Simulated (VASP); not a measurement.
A run of VASP 6.6.1 is set up as follows.

File INCAR:

```
SYSTEM = InSbH2
ALGO = Normal
DIPOL = 0.5 0.5 0.282
EDIFF = 1E-6
ENCUT = 400
GGA = PE
GGA_COMPAT = .False.
IDIPOL = 3
ISIF = 2
ISMEAR = 0
IVDW = 12
LASPH = .True.
LCHARG = .True.
LDIPOL = .True.
LELF = .True.
LREAL = .False.
LVACPOTAV = .True.
LVHAR = .True.
LWAVE = .False.
NBANDS = 18
NELM = 120
NELMDL = -8
PREC = Accurate
SIGMA = 0.05
```

The input KPOINTS:

```
k-points
0
Gamma
  6 6 1
  0 0 0
```

POSCAR

```
InSbH2
1.0
    4.6453219063      0.0000000000      0.0000000000
   -2.3226609532      4.0229667796      0.0000000000
    0.0000000000      0.0000000000     18.7745581424
In Sb H
1 1 2
Direct
    0.3333333333      0.6666666667      0.2543100139
    0.6666666667      0.3333333333      0.2130542817
    0.1467822213      0.5733914298      0.3294116482
   -0.1467822213      0.4266085702      0.3294116482
```

Potentials or basis: VASP PAW PBE potentials, release 64 (In_d, Sb, H).

Command:

```bash
$ cat potpaw_PBE.64/In_d/POTCAR potpaw_PBE.64/Sb/POTCAR potpaw_PBE.64/H/POTCAR > POTCAR
$ mpirun -np 1 vasp_std > vasp.out
```

Question: What does it give for the largest force?

Answer: 3.812 eV/Å.

Question: Predict the band gap on the k mesh.

Answer: 0.26 eV (least direct gap 0.57 eV).

Question: What does it give for the dispersion energy per atom?

Answer: -0.101 eV.

Forces on the atoms (eV/Å):
```
In   1.821  1.051 -2.230
Sb  -0.941 -0.543  0.012
H   -1.300 -0.751  3.504
H    0.420  0.243 -1.286
```

Caveat: spin-orbit coupling is left out, which moves the levels of the heavy elements.

Time and hardware: the PBE+D3(BJ) single point behind this (4 atoms in its input) took 3.6 min of wall time on one MPI rank of Intel Xeon 8259CL. The host was shared with other jobs, which can slow a run.
